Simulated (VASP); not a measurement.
# La2GaCo2 (C2/c) in VASP: single point with PBE

Aim: the single point of La2GaCo2 with PBE.

All numbers are computed with VASP 6.6.1; they aren't measurements. Logs are shortened: lines on timing, memory, paths and dates and some standing lists are left out, and cuts for length are marked.

### 1 The cell of the first run

It takes space group C2/c (No. 15, monoclinic). Conventional cell: a = 9.814 Å, b = 5.737 Å, c = 7.935 Å, α = 90.00°, β = 103.89°, γ = 90.00°. Within 3.3 Å of Co (site symmetry 1) lie 2 Co at 2.52 to 3.17 Å and 2 Ga at 2.63 to 2.65 Å and 6 La at 3.03 to 3.13 Å. Within 4.0 Å of La (site symmetry 1) lie 6 Co at 3.03 to 3.13 Å and 4 Ga at 3.30 to 3.50 Å and 5 La at 3.63 to 3.68 Å. Within 3.5 Å of Ga (site symmetry 2) lie 4 Co at 2.63 to 2.65 Å and 8 La at 3.30 to 3.50 Å.

### 2 Single point, PBE

Contents of INCAR:

```
SYSTEM = La2GaCo2
  PREC = Accurate
  ENCUT = 600
  EDIFF = 1E-6
  ISMEAR = -5
  SIGMA = 0.1
  LREAL = .FALSE.
  LASPH = .TRUE.
  NELM = 200
  ALGO = Normal
  ISIF = 2
  LWAVE = .FALSE.
  LCHARG = .FALSE.
  GGA = PE
  NBANDS = 64
  GGA_COMPAT = .FALSE.
  LMAXMIX = 6
```

Contents of KPOINTS:

```
regular mesh
0
G
  4 4 3
  0 0 0
```

Contents of POSCAR:

```
La2GaCo2
1.0
    4.9069430000      2.8684780000      0.0000000000
    4.9069430000     -2.8684780000      0.0000000000
    1.9048550000      0.0000000000     -7.7029440000
Co La Ga
4 4 2
Direct
    0.2810600000      0.9985800000      0.9940500000
    0.0014200000      0.7189400000      0.5059500000
    0.7189400000      0.0014200000      0.0059500000
    0.9985800000      0.2810600000      0.4940500000
    0.5001900000      0.2083100000      0.6457100000
    0.7916900000      0.4998100000      0.8542900000
    0.4998100000      0.7916900000      0.3542900000
    0.2083100000      0.5001900000      0.1457100000
    0.1252000000      0.8748000000      0.7500000000
    0.8748000000      0.1252000000      0.2500000000
```

Potentials or basis: VASP PAW PBE potentials, release 64 (Co, La, Ga_d).

On the command line:

```console
> cat potpaw_PBE.64/Co/POTCAR potpaw_PBE.64/La/POTCAR potpaw_PBE.64/Ga_d/POTCAR > POTCAR
> mpirun -np 1 vasp_std > vasp.out
```

OUTCAR:

```text
SYSTEM = La2GaCo2
   PREC = Accurate
   ENCUT = 600
   EDIFF = 1E-6
   ISMEAR = -5
   LREAL = .FALSE.
   LASPH = .TRUE.
   NELM = 200
   ISIF = 2
   GGA = PE

 ion  position               nearest neighbor table
   1  0.281  0.999  0.994-   3 2.52   9 2.63  10 2.65   8 3.03   6 3.05   5 3.05   6 3.10   7 3.12
                             8 3.13
   2  0.001  0.719  0.506-   4 2.52   9 2.63  10 2.65   7 3.03   5 3.05   6 3.05   5 3.10   8 3.12
                             7 3.13
   3  0.719  0.001  0.006-   1 2.52  10 2.63   9 2.65   6 3.03   8 3.05   7 3.05   8 3.10   5 3.12
                             6 3.13
   4  0.999  0.281  0.494-   2 2.52  10 2.63   9 2.65   5 3.03   7 3.05   8 3.05   7 3.10   6 3.12
                             5 3.13
   5  0.500  0.208  0.646-   4 3.03   2 3.05   1 3.05   2 3.10   3 3.12   4 3.13   9 3.30   7 3.63
                             6 3.63   7 3.64   6 3.68   6 3.68
   6  0.792  0.500  0.854-   3 3.03   1 3.05   2 3.05   1 3.10   4 3.12   3 3.13   9 3.30   8 3.63
                             5 3.63   8 3.64   5 3.68   5 3.68
   7  0.500  0.792  0.354-   2 3.03   4 3.05   3 3.05   4 3.10   1 3.12   2 3.13  10 3.30   5 3.63
                             8 3.63   5 3.64   8 3.68   8 3.68
   8  0.208  0.500  0.146-   1 3.03   3 3.05   4 3.05   3 3.10   2 3.12   1 3.13  10 3.30   6 3.63
                             7 3.63   6 3.64   7 3.68   7 3.68
   9  0.125  0.875  0.750-   1 2.63   2 2.63   3 2.65   4 2.65   6 3.30   5 3.30
  10  0.875  0.125  0.250-   3 2.63   4 2.63   1 2.65   2 2.65   7 3.30   8 3.30

  LATTYP: Found a base centered monoclinic cell.
 ALAT       =     9.8138860000
 B/A-ratio  =     0.5845753660
 C/A-ratio  =     0.8085456064
 COS(beta)  =    -0.2400581152

  Lattice vectors:

 A1 = (  -4.9069430000,  -2.8684780000,   0.0000000000)
 A2 = (  -4.9069430000,   2.8684780000,   0.0000000000)
 A3 = (   1.9048550000,   0.0000000000,  -7.7029440000)

Analysis of symmetry for initial positions (statically):
=====================================================================
 Subroutine PRICEL returns:
 Original cell was already a primitive cell.

 Routine SETGRP: Setting up the symmetry group for a
 base centered monoclinic supercell.

 Subroutine GETGRP returns: Found  4 space group operations
 (whereof  2 operations were pure point group operations)
 out of a pool of  4 trial point group operations.

The static configuration has the point symmetry S_2 .
 The point group associated with its full space group is C_2h.

Analysis of symmetry for dynamics (positions and initial velocities):
=====================================================================
 Subroutine PRICEL returns:
 Original cell was already a primitive cell.

 Routine SETGRP: Setting up the symmetry group for a
 base centered monoclinic supercell.

 Subroutine GETGRP returns: Found  4 space group operations
 (whereof  2 operations were pure point group operations)
 out of a pool of  4 trial point group operations.

The dynamic configuration has the point symmetry S_2 .
 The point group associated with its full space group is C_2h.

 Subroutine INISYM returns: Found  4 space group operations
 (whereof  2 operations are pure point group operations),
 and found     1 'primitive' translations

----------------------------------------------------------------------------------------

                                     Primitive cell

  volume of cell :     216.8449

  direct lattice vectors                    reciprocal lattice vectors
     4.906943000  2.868478000  0.000000000     0.101896435  0.174308466  0.025197890
     4.906943000 -2.868478000  0.000000000     0.101896435 -0.174308466  0.025197890
     1.904855000  0.000000000 -7.702944000     0.000000000  0.000000000 -0.129820495

  length of vectors
     5.683859221  5.683859221  7.934974407     0.203472992  0.203472992  0.129820495

  position of ions in fractional coordinates (direct lattice)
     0.281060000  0.998580000  0.994050000
     0.001420000  0.718940000  0.505950000
     0.718940000  0.001420000  0.005950000
     0.998580000  0.281060000  0.494050000
     0.500190000  0.208310000  0.645710000
     0.791690000  0.499810000  0.854290000
     0.499810000  0.791690000  0.354290000
     0.208310000  0.500190000  0.145710000
     0.125200000  0.874800000  0.750000000
     0.874800000  0.125200000  0.250000000

  ion indices of the primitive-cell ions
   primitive index   ion index
                 1           1
                 2           2
                 3           3
                 4           4
                 5           5
                 6           6
                 7           7
                 8           8
                 9           9
                10          10

----------------------------------------------------------------------------------------

 KPOINTS: regular mesh

Automatic generation of k-mesh.
 Grid dimensions read from file:
 generate k-points for:    4    4    3

 Generating k-lattice:

  Cartesian coordinates                     Fractional coordinates (reciprocal lattice)
     0.025474109  0.043577117  0.006299472     0.250000000  0.000000000 -0.000000000
     0.025474109 -0.043577117  0.006299472     0.000000000  0.250000000 -0.000000000
     0.000000000  0.000000000 -0.043273498     0.000000000  0.000000000  0.333333333

  Length of vectors
     0.050868248  0.050868248  0.043273498

  Shift w.r.t. Gamma in fractional coordinates (k-lattice)
     0.000000000  0.000000000  0.000000000

 TETIRR: Found     74 inequivalent tetrahedra from      288

 Subroutine IBZKPT returns following result:
 ===========================================

 Found     17 irreducible k-points:

 Following reciprocal coordinates:
            Coordinates               Weight
  0.000000  0.000000  0.000000      1.000000
  0.250000  0.000000  0.000000      4.000000
  0.500000  0.000000  0.000000      2.000000
  0.250000  0.250000  0.000000      2.000000
  0.500000  0.250000  0.000000      4.000000
 -0.250000  0.250000  0.000000      2.000000
[... 9 lines left out ...]
 -0.250000  0.500000  0.333333      4.000000
 -0.250000 -0.250000  0.333333      2.000000
   k-points           NKPTS =     17   k-points in BZ     NKDIM =     17   number of bands    NBANDS=     64
   number of dos      NEDOS =    301   number of ions     NIONS =     10
   total plane-waves  NPLWV = 147456
   dimension x,y,z NGX =    48 NGY =   48 NGZ =   64
   dimension x,y,z NGXF=    96 NGYF=   96 NGZF=  128
   ions per type =               4   4   2
   NGX,Y,Z   is equivalent  to a cutoff of  14.04, 14.04, 13.41 a.u.
   NGXF,Y,Z  is equivalent  to a cutoff of  28.08, 28.08, 26.82 a.u.
 SYSTEM =  La2GaCo2
   PREC   = accura    normal or accurate (medium, high low for compatibility)
   ISTART =      0    job   : 0-new  1-cont  2-samecut
   ICHARG =      2    charge: 1-file 2-atom 10-const
   ISPIN  =      1    spin polarized calculation?
   LNONCOLLINEAR =      F non collinear calculations
   LSORBIT =      F    spin-orbit coupling
   LASPH  =      T    aspherical Exc in radial PAW
   ENCUT  =  600.0 eV  44.10 Ry    6.64 a.u.  11.35 11.35 15.85*2*pi/ulx,y,z
   NELM   =    200;   NELMIN=  2; NELMDL= -5     # of ELM steps
   EDIFF  = 0.1E-05   stopping-criterion for ELM
   LREAL  =      F    real-space projection
   EDIFFG = 0.1E-04   stopping-criterion for IOM
   NSW    =      0    number of steps for IOM
   IBRION =     -1    ionic relax: 0-MD 1-quasi-New 2-CG
   NFREE  =      0    steps in history (QN), initial steepest desc. (CG)
   ISIF   =      2    stress and relaxation
   ISYM   =      2    0-nonsym 1-usesym 2-fastsym
   POTIM  = 0.5000    time-step for ionic-motion
   TEBEG  =    0.0;   TEEND  =   0.0 temperature during run
   PSTRESS=    0.0 pullay stress
   NELECT =     106.0000    total number of electrons
   NUPDOWN=      -1.0000    fix difference up-down
   EMIN   =  10.00;   EMAX   =-10.00  energy-range for DOS
   EFERMI =   0.00;   METHOD = LEGACY
   ISMEAR =    -5;   SIGMA  =   0.10  broadening in eV -4-tet -1-fermi 0-gaus
   EFERMI_NEDOS =   21; number of points for ismear=-14 and -15
   IALGO  =     38    algorithm
   IMIX   =      4    mixing-type and parameters
     AMIX     =   0.40;   BMIX     =  1.00
     AMIX_MAG =   1.60;   BMIX_MAG =  1.00
  volume/ion in A,a.u.               =      21.68       146.33
  Fermi-wavevector in a.u.,A,eV,Ry     =   1.289616  2.437021 22.627972  1.663109
  Thomas-Fermi vector in A             =   2.421498
   LORBIT       =      0    0 simple, 1 ext, 2 COOP (PROOUT), +10 PAW based schemes
   GGA     = PE    functional components
   LHFCALC =     F    Hartree Fock is set to
   AEXX    =    0.0000 exact exchange contribution
   IVDW    =     0    specifies the selected vdW correction
   LEPSILON=     F    determine dielectric tensor
   LRPA    =     F    only Hartree local field effects (RPA)
 non-spin polarized calculation
 Fermi weights with tetrahedron method with Bloechl corrections
  energy-cutoff  :      600.00
  volume of cell :      216.84
 maximum number of plane-waves:      7263
 NGX is ok and might be reduce to    48
   NGX = 23   NGY = 23   NGZ = 31

 number of electron     106.0000011 magnetization

 Free energy of the ion-electron system (eV)
  ---------------------------------------------------
  ext. energy  EPLUGINS =         0.00000000
  ---------------------------------------------------
  free energy    TOTEN  =       -56.29920942 eV

  energy without entropy =      -56.29920942  energy(sigma->0) =      -56.29920942

 E-fermi :   8.2370     XC(G=0): -10.8314

 val. band max:        8.2371079220   @ k =   0.5000   0.0000   0.3333
 cond. band min:       8.1795446119   @ k =  -0.2500  -0.2500   0.3333
 fundamental gap:     -0.0575633101
 Fermi energy:         8.2369568416

 k-point     1 :       0.0000    0.0000    0.0000
  band No.  band energies     occupation
      1     -24.1763      2.00000
      2     -24.0653      2.00000
      3     -24.0320      2.00000
      4     -23.9472      2.00000
      5      -8.4438      2.00000
      6      -8.2516      2.00000
[... 56 lines left out ...]
     63       9.6761      0.00000
     64      10.2665      0.00000

 k-point     2 :       0.2500    0.0000    0.0000
  band No.  band energies     occupation
      1     -24.1524      2.00000
      2     -24.0576      2.00000
      3     -24.0404      2.00000
      4     -23.9695      2.00000
      5      -8.4539      2.00000
      6      -8.3302      2.00000
[... 56 lines left out ...]
     63       9.8789      0.00000
     64      10.0913      0.00000

 k-point     3 :       0.5000    0.0000    0.0000
  band No.  band energies     occupation
      1     -24.1174      2.00000
      2     -24.0606      2.00000
      3     -24.0404      2.00000
      4     -24.0009      2.00000
      5      -8.4608      2.00000
      6      -8.3670      2.00000
[... 927 lines left out ...]
     63      10.0278      0.00000
     64      10.2162      0.00000

 k-point    17 :      -0.2500   -0.2500    0.3333
  band No.  band energies     occupation
      1     -24.1237      2.00000
      2     -24.1038      2.00000
      3     -24.0001      2.00000
      4     -23.9929      2.00000
      5      -8.4405      2.00000
      6      -8.3201      2.00000
[... 56 lines left out ...]
     63      10.0207      0.00000
     64      10.0882      0.00000

------------------------ aborting loop because EDIFF is reached ----------------------------------------

  FORCE on cell =-STRESS in cart. coord.  units (eV):
  Direction    XX          YY          ZZ          XY          YZ          ZX
  --------------------------------------------------------------------------------------
  -------------------------------------------------------------------------------------
  Total       -6.1957983     -6.2749081     -6.4650083      0.0000000      0.0000000     -0.0581673
  in kB      -45.7781858    -46.3626955    -47.7672670      0.0000000      0.0000000     -0.4297737
  external PRESSURE =     -46.6360494 kB  Pullay stress =       0.0000000 kB

 VOLUME and BASIS-vectors are now :
 -----------------------------------------------------------------------------
  energy-cutoff  :      600.00
  volume of cell :      216.84
      direct lattice vectors                 reciprocal lattice vectors
     4.906943000  2.868478000  0.000000000     0.101896435  0.174308466  0.025197890
     4.906943000 -2.868478000  0.000000000     0.101896435 -0.174308466  0.025197890
     1.904855000  0.000000000 -7.702944000     0.000000000  0.000000000 -0.129820495

 POSITION                                       TOTAL-FORCE (eV/Angst)
 -----------------------------------------------------------------------------------
      8.17264     -2.05819     -7.65711         0.072903      0.041460     -0.005649
      4.49853     -2.05819     -3.89730        -0.072903      0.041460      0.005649
      3.54610      2.05819     -0.04583        -0.072903     -0.041460      0.005649
      7.22021      2.05819     -3.80564         0.072903     -0.041460     -0.005649
      4.70655      0.83725     -4.97387        -0.006899      0.151700     -0.000107
      7.96462      0.83725     -6.58055         0.006899      0.151700      0.000107
      7.01219     -0.83725     -2.72908         0.006899     -0.151700      0.000107
      3.75413     -0.83725     -1.12240        -0.006899     -0.151700     -0.000107
      6.33558     -2.15021     -5.77721        -0.000000     -0.163426      0.000000
      5.38316      2.15021     -1.92574        -0.000000      0.163426     -0.000000
 -----------------------------------------------------------------------------------
    total drift:                               -0.000000      0.000000      0.000000

  FREE ENERGIE OF THE ION-ELECTRON SYSTEM (eV)
  ---------------------------------------------------
  free  energy   TOTEN  =       -56.2992094246 eV

  energy  without entropy=      -56.2992094246  energy(sigma->0) =      -56.29920942
```

It took 23 min on 1 thread of AMD EPYC 7R13, shared host; peak memory 0.56 GiB.

What came out:

```yaml
Free_energy: -56.2992 eV
Pressure: -4.7 GPa
Largest_force: 0.163 eV/Å
Band_gap_on_the_k_mesh: zero (bands 53 and 54 overlap by 0.27 eV)
```

Forces on the atoms (eV/Å):
```
Co   0.073  0.041 -0.006
Co  -0.073  0.041  0.006
Co  -0.073 -0.041  0.006
Co   0.073 -0.041 -0.006
La  -0.007  0.152  0.000
La   0.007  0.152  0.000
La   0.007 -0.152  0.000
La  -0.007 -0.152  0.000
Ga   0.000 -0.163  0.000
Ga   0.000  0.163  0.000
```

Caveat: the cell stands under tension; spin-orbit coupling is left out, which moves the levels of the heavy elements; the run has no spin polarisation; tetrahedron occupations give inexact forces and stress in metals. Spin polarisation is off, so any magnetic state and its effect on volume and gap are missing.
